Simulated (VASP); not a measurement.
# PaS (P6_3/mmc) in VASP: single point with PBEsol

Aim: the single point of PaS with PBEsol.

Everything below comes from runs of VASP 6.6.1. Logs are shortened: lines on timing, memory, paths and dates and some standing lists are left out, and cuts for length are marked.

## (1) The cell of the first run

It takes space group P6_3/mmc (No. 194, hexagonal). Conventional cell: a = 3.621 Å, b = 3.621 Å, c = 7.111 Å, α = 90.00°, β = 90.00°, γ = 120.00°. Pa (site symmetry -6m2) has 6 S at 2.74 Å and 6 Pa at 3.62 Å within 3.7 Å. S (site symmetry -3m) has 6 Pa at 2.74 Å and 8 S at 3.56 to 3.62 Å within 3.7 Å.

## (2) Single point, PBEsol, collinear spin

Input file INCAR:

```
SYSTEM = PaS
PREC = Accurate
ENCUT = 520
EDIFF = 1E-7
ISMEAR = 0
SIGMA = 0.05
LREAL = .False.
LASPH = .True.
NELM = 150
ALGO = Fast
ISIF = 2
LWAVE = .False.
LCHARG = .False.
ISPIN = 2
MAGMOM = 0.05 0.05 0 0
LORBIT = 11
LMAXMIX = 6
GGA = PS
NBANDS = 31
```

Input file KPOINTS:

```
Automatic mesh
0
Gamma
  10 10 6
  0 0 0
```

Input file POSCAR:

```
PaS
1.0
    3.6206011596      0.0000000000      0.0000000000
   -1.8103005798      3.1355325812      0.0000000000
    0.0000000000      0.0000000000      7.1105727670
Pa S
2 2
Direct
    0.3333333333      0.6666666667      0.2500000000
    0.6666666667      0.3333333333      0.7500000000
    0.0000000000      0.0000000000      0.0000000000
    0.0000000000      0.0000000000      0.5000000000
```

Potentials or basis: VASP PAW PBE potentials, release 64 (Pa, S).

The run is started by

```sh
$ cat potpaw_PBE.64/Pa/POTCAR potpaw_PBE.64/S/POTCAR > POTCAR
$ mpirun -np 1 vasp_std > vasp.out
```

OUTCAR:

```text
SYSTEM = PaS
   PREC = Accurate
   ENCUT = 520
   EDIFF = 1E-7
   ISMEAR = 0
   LREAL = .False.
   LASPH = .True.
   NELM = 150
   ISIF = 2
   ISPIN = 2
   LORBIT = 11
   GGA = PS

 ion  position               nearest neighbor table
   1  0.333  0.667  0.250-   3 2.74   4 2.74   3 2.74   4 2.74   3 2.74   4 2.74
   2  0.667  0.333  0.750-   3 2.74   4 2.74   3 2.74   4 2.74   3 2.74   4 2.74
   3  0.000  0.000  0.000-   1 2.74   2 2.74   2 2.74   1 2.74   2 2.74   1 2.74
   4  0.000  0.000  0.500-   1 2.74   2 2.74   2 2.74   1 2.74   2 2.74   1 2.74

  LATTYP: Found a hexagonal cell.
 ALAT       =     3.6206011596
 C/A-ratio  =     1.9639204799

  Lattice vectors:

 A1 = (   3.6206011596,   0.0000000000,   0.0000000000)
 A2 = (  -1.8103005798,   3.1355325812,   0.0000000000)
 A3 = (   0.0000000000,   0.0000000000,   7.1105727670)

Analysis of symmetry for initial positions (statically):
=====================================================================
 Subroutine PRICEL returns:
 Original cell was already a primitive cell.

 Routine SETGRP: Setting up the symmetry group for a
 hexagonal supercell.

 Subroutine GETGRP returns: Found 24 space group operations
 (whereof 12 operations were pure point group operations)
 out of a pool of 24 trial point group operations.

The static configuration has the point symmetry D_3d.
 The point group associated with its full space group is D_6h.

Analysis of symmetry for dynamics (positions and initial velocities):
=====================================================================
 Subroutine PRICEL returns:
 Original cell was already a primitive cell.

 Routine SETGRP: Setting up the symmetry group for a
 hexagonal supercell.

 Subroutine GETGRP returns: Found 24 space group operations
 (whereof 12 operations were pure point group operations)
 out of a pool of 24 trial point group operations.

The dynamic configuration has the point symmetry D_3d.
 The point group associated with its full space group is D_6h.

Analysis of structural, dynamic, and magnetic symmetry:
=====================================================================
 Subroutine PRICEL returns:
 Original cell was already a primitive cell.

 Routine SETGRP: Setting up the symmetry group for a
 hexagonal supercell.

 Subroutine GETGRP returns: Found 24 space group operations
 (whereof 12 operations were pure point group operations)
 out of a pool of 24 trial point group operations.

The overall configuration has the point symmetry D_3d.
 The point group associated with its full space group is D_6h.

 Subroutine INISYM returns: Found 24 space group operations
 (whereof 12 operations are pure point group operations),
 and found     1 'primitive' translations

----------------------------------------------------------------------------------------

                                     Primitive cell

  volume of cell :      80.7229

  direct lattice vectors                    reciprocal lattice vectors
     3.620601160  0.000000000  0.000000000     0.276197227  0.159462543  0.000000000
    -1.810300580  3.135532581  0.000000000     0.000000000  0.318925087  0.000000000
     0.000000000  0.000000000  7.110572767     0.000000000  0.000000000  0.140635647

  length of vectors
     3.620601160  3.620601160  7.110572767     0.318925087  0.318925087  0.140635647

  position of ions in fractional coordinates (direct lattice)
     0.333333333  0.666666667  0.250000000
     0.666666667  0.333333333  0.750000000
     0.000000000  0.000000000  0.000000000
     0.000000000  0.000000000  0.500000000

  ion indices of the primitive-cell ions
   primitive index   ion index
                 1           1
                 2           2
                 3           3
                 4           4

----------------------------------------------------------------------------------------

 KPOINTS: Automatic mesh

Automatic generation of k-mesh.
 Grid dimensions read from file:
 generate k-points for:   10   10    6

 Generating k-lattice:

  Cartesian coordinates                     Fractional coordinates (reciprocal lattice)
     0.027619723  0.015946254  0.000000000     0.100000000  0.000000000  0.000000000
     0.000000000  0.031892509  0.000000000     0.000000000  0.100000000  0.000000000
     0.000000000  0.000000000  0.023439274     0.000000000  0.000000000  0.166666667

  Length of vectors
     0.031892509  0.031892509  0.023439274

  Shift w.r.t. Gamma in fractional coordinates (k-lattice)
     0.000000000  0.000000000  0.000000000

 Subroutine IBZKPT returns following result:
 ===========================================

 Found     56 irreducible k-points:

 Following reciprocal coordinates:
            Coordinates               Weight
  0.000000  0.000000  0.000000      1.000000
  0.100000 -0.000000  0.000000      6.000000
  0.200000 -0.000000  0.000000      6.000000
  0.300000 -0.000000  0.000000      6.000000
  0.400000 -0.000000  0.000000      6.000000
  0.500000 -0.000000  0.000000      3.000000
[... 16 lines left out ...]
  0.300000  0.100000  0.166667     24.000000
  0.400000  0.100000  0.166667     24.000000
 [... further k-points ...]
   k-points           NKPTS =     56   k-points in BZ     NKDIM =     56   number of bands    NBANDS=     31
   number of dos      NEDOS =    301   number of ions     NIONS =      4
   total plane-waves  NPLWV =  42336
   dimension x,y,z NGX =    28 NGY =   28 NGZ =   54
   dimension x,y,z NGXF=    56 NGYF=   56 NGZF=  108
   ions per type =               2   2
   NGX,Y,Z   is equivalent  to a cutoff of  12.86, 12.86, 12.63 a.u.
   NGXF,Y,Z  is equivalent  to a cutoff of  25.71, 25.71, 25.25 a.u.
 SYSTEM =  PaS
   PREC   = accura    normal or accurate (medium, high low for compatibility)
   ISTART =      0    job   : 0-new  1-cont  2-samecut
   ICHARG =      2    charge: 1-file 2-atom 10-const
   ISPIN  =      2    spin polarized calculation?
   LNONCOLLINEAR =      F non collinear calculations
   LSORBIT =      F    spin-orbit coupling
   LASPH  =      T    aspherical Exc in radial PAW
   ENCUT  =  520.0 eV  38.22 Ry    6.18 a.u.   6.73  6.73 13.22*2*pi/ulx,y,z
   NELM   =    150;   NELMIN=  2; NELMDL= -5     # of ELM steps
   EDIFF  = 0.1E-06   stopping-criterion for ELM
   LREAL  =      F    real-space projection
   EDIFFG = 0.1E-05   stopping-criterion for IOM
   NSW    =      0    number of steps for IOM
   IBRION =     -1    ionic relax: 0-MD 1-quasi-New 2-CG
   NFREE  =      0    steps in history (QN), initial steepest desc. (CG)
   ISIF   =      2    stress and relaxation
   ISYM   =      2    0-nonsym 1-usesym 2-fastsym
   POTIM  = 0.5000    time-step for ionic-motion
   TEBEG  =    0.0;   TEEND  =   0.0 temperature during run
   PSTRESS=    0.0 pullay stress
   NELECT =      38.0000    total number of electrons
   NUPDOWN=      -1.0000    fix difference up-down
   EMIN   =  10.00;   EMAX   =-10.00  energy-range for DOS
   EFERMI =   0.00;   METHOD = LEGACY
   ISMEAR =     0;   SIGMA  =   0.05  broadening in eV -4-tet -1-fermi 0-gaus
   EFERMI_NEDOS =   21; number of points for ismear=-14 and -15
   IALGO  =     68    algorithm
   IMIX   =      4    mixing-type and parameters
     AMIX     =   0.40;   BMIX     =  1.00
     AMIX_MAG =   1.60;   BMIX_MAG =  1.00
  volume/ion in A,a.u.               =      20.18       136.19
  Fermi-wavevector in a.u.,A,eV,Ry     =   1.273514  2.406593 22.066456  1.621839
  Thomas-Fermi vector in A             =   2.406333
   LORBIT       =     11    0 simple, 1 ext, 2 COOP (PROOUT), +10 PAW based schemes
   GGA     = PS    functional components
   LHFCALC =     F    Hartree Fock is set to
   AEXX    =    0.0000 exact exchange contribution
   IVDW    =     0    specifies the selected vdW correction
   LEPSILON=     F    determine dielectric tensor
   LRPA    =     F    only Hartree local field effects (RPA)
 spin polarized calculation
 RMM-DIIS sequential band-by-band and
 Gauss-broadening in eV      SIGMA  =   0.05
  energy-cutoff  :      520.00
  volume of cell :       80.72
 maximum number of plane-waves:      2198
 NGX is ok and might be reduce to    28
   NGX = 13   NGY = 13   NGZ = 27

 number of electron      38.0000000 magnetization       0.0000352

 Free energy of the ion-electron system (eV)
  ---------------------------------------------------
  ext. energy  EPLUGINS =         0.00000000
  ---------------------------------------------------
  free energy    TOTEN  =       -35.55037397 eV

  energy without entropy =      -35.54215940  energy(sigma->0) =      -35.54626668

 E-fermi :  11.8387     XC(G=0): -11.8228

 val. band max:       11.8365236152   @ k =   0.4000   0.2000   0.0000
 cond. band min:      11.8411645126   @ k =   0.3000   0.3000   0.0000
 fundamental gap:      0.0046408974
 Fermi energy:        11.8387438104

 spin component 1

 k-point     1 :       0.0000    0.0000    0.0000
  band No.  band energies     occupation
      1     -30.5306      1.00000
      2     -30.4933      1.00000
      3      -8.7056      1.00000
      4      -7.0966      1.00000
      5      -6.4257      1.00000
      6      -6.4257      1.00000
[... 805 lines left out ...]
     30      13.3949      0.00000
     31      13.7867      0.00000

 [... further k-points ...]

 spin component 2

 k-point     1 :       0.0000    0.0000    0.0000
  band No.  band energies     occupation
      1     -30.5306      1.00000
      2     -30.4933      1.00000
      3      -8.7056      1.00000
      4      -7.0966      1.00000
      5      -6.4256      1.00000
      6      -6.4256      1.00000
[... 805 lines left out ...]
     30      13.3950      0.00000
     31      13.7897      0.00000

 [... further k-points ...]

------------------------ aborting loop because EDIFF is reached ----------------------------------------

  FORCE on cell =-STRESS in cart. coord.  units (eV):
  Direction    XX          YY          ZZ          XY          YZ          ZX
  --------------------------------------------------------------------------------------
  -------------------------------------------------------------------------------------
  Total       -0.2868348     -0.2868348     -0.3319191      0.0000000      0.0000000      0.0000000
  in kB       -5.6930602     -5.6930602     -6.5878880      0.0000000      0.0000000      0.0000000
  external PRESSURE =      -5.9913362 kB  Pullay stress =       0.0000000 kB

 VOLUME and BASIS-vectors are now :
 -----------------------------------------------------------------------------
  energy-cutoff  :      520.00
  volume of cell :       80.72
      direct lattice vectors                 reciprocal lattice vectors
     3.620601160  0.000000000  0.000000000     0.276197227  0.159462543  0.000000000
    -1.810300580  3.135532581  0.000000000     0.000000000  0.318925087  0.000000000
     0.000000000  0.000000000  7.110572767     0.000000000  0.000000000  0.140635647

 POSITION                                       TOTAL-FORCE (eV/Angst)
 -----------------------------------------------------------------------------------
     -0.00000      2.09036      1.77764        -0.000000     -0.000000      0.000000
      1.81030      1.04518      5.33293         0.000000     -0.000000      0.000000
      0.00000      0.00000      0.00000        -0.000000      0.000000      0.000000
      0.00000      0.00000      3.55529        -0.000000      0.000000      0.000000
 -----------------------------------------------------------------------------------
    total drift:                                0.000000     -0.000000      0.000000

  FREE ENERGIE OF THE ION-ELECTRON SYSTEM (eV)
  ---------------------------------------------------
  free  energy   TOTEN  =       -35.5503739699 eV

  energy  without entropy=      -35.5421593977  energy(sigma->0) =      -35.54626668

 total charge

# of ion       s       p       d       f       tot
--------------------------------------------------
    1        2.145   5.912   1.293   1.461  10.811
    2        2.145   5.912   1.293   1.461  10.811
    3        1.319   2.428   0.000   0.000   3.747
    4        1.319   2.428   0.000   0.000   3.747
--------------------------------------------------
tot          6.929  16.681   2.586   2.922  29.117

 magnetization (x)

# of ion       s       p       d       f       tot
--------------------------------------------------
    1       -0.000   0.000   0.000  -0.000  -0.000
    2       -0.000   0.000   0.000  -0.000  -0.000
    3        0.000   0.000   0.000   0.000   0.000
    4        0.000   0.000   0.000   0.000   0.000
--------------------------------------------------
tot         -0.000   0.000   0.000  -0.000   0.000
```

Wall time 7.5 min (1 thread of Intel Xeon 6975P-C (Granite Rapids), shared host); peak memory 0.38 GiB.

What came out:

```
Free energy                                           : -35.5504 eV
Pressure                                              : -0.6 GPa
Band gap on the k mesh                                : zero (filled and empty bands overlap)
Net moment                                            : 0.00 μB per cell
Valence electrons inside the program's atomic spheres : Pa 10.81; S 3.75
```

Caveat: the PAW data sets were made with another functional, which shifts forces and pressure a little; spin-orbit coupling is left out, which moves the levels of the heavy elements.
